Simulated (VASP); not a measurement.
A run of VASP 6.6.1 is set up as follows.

Contents of INCAR:

```
  PREC = Accurate
  ENCUT = 400
  EDIFF = 1E-6
  ISMEAR = 1
  SIGMA = 0.01
  LREAL = F
  LASPH = T
  NELM = 120
  ALGO = Normal
  ISIF = 2
  LWAVE = F
  LCHARG = T
  LDIPOL = T
  IDIPOL = 3
  DIPOL = 0.5 0.5 0.489
  GGA = PS
  LELF = T
  LVHAR = T
  LVACPOTAV = T
  NBANDS = 35
  GGA_COMPAT = F
  NELMDL = -8
```

Contents of KPOINTS:

```
regular mesh
0
Gamma
  6 6 1
```

The input POSCAR:

```
MoS2
1.0
    3.1599997610      0.0000000000      0.0000000000
    1.5799996415      2.7366402070      0.0000000000
    0.0000000000      0.0000000000     22.7625000000
Mo S
2 4
Direct
    0.0000000000      0.0000000000      0.2635914333
    0.6666666058      0.6666666058      0.5337726524
    0.9999999543      0.9999999543      0.4662273476
    0.3333333180      0.3333333180      0.3314069193
    0.6666665601      0.6666665601      0.7364085667
    0.9999999238      0.9999999238      0.6015881384
```

Potentials or basis: VASP PAW PBE potentials, release 64 (Mo_sv, S).

The run is started by

```sh
$ cat potpaw_PBE.64/Mo_sv/POTCAR potpaw_PBE.64/S/POTCAR > POTCAR
$ mpirun -np 1 vasp_std > vasp.out
```

Q: Predict the band gap on the k mesh.

A: Zero (bands 26 and 27 overlap by 0.08 eV).

Q: Estimate the largest force.

A: 0.944 eV/Å.

Forces on the atoms (eV/Å):
```
Mo   0.000  0.000  0.944
Mo   0.000  0.000 -0.041
S    0.000  0.000 -0.172
S    0.000  0.000 -0.944
S    0.000  0.000 -0.038
S    0.000  0.000  0.251
```

Caveat: the k points lie up to 0.38 Å⁻¹ apart; the PAW data sets were made with another functional, which shifts forces and pressure a little.

The PBEsol single point behind this (6 atoms in its input) needed 3.5 min on one MPI rank of Intel Xeon 8481C. The host was shared with other jobs.
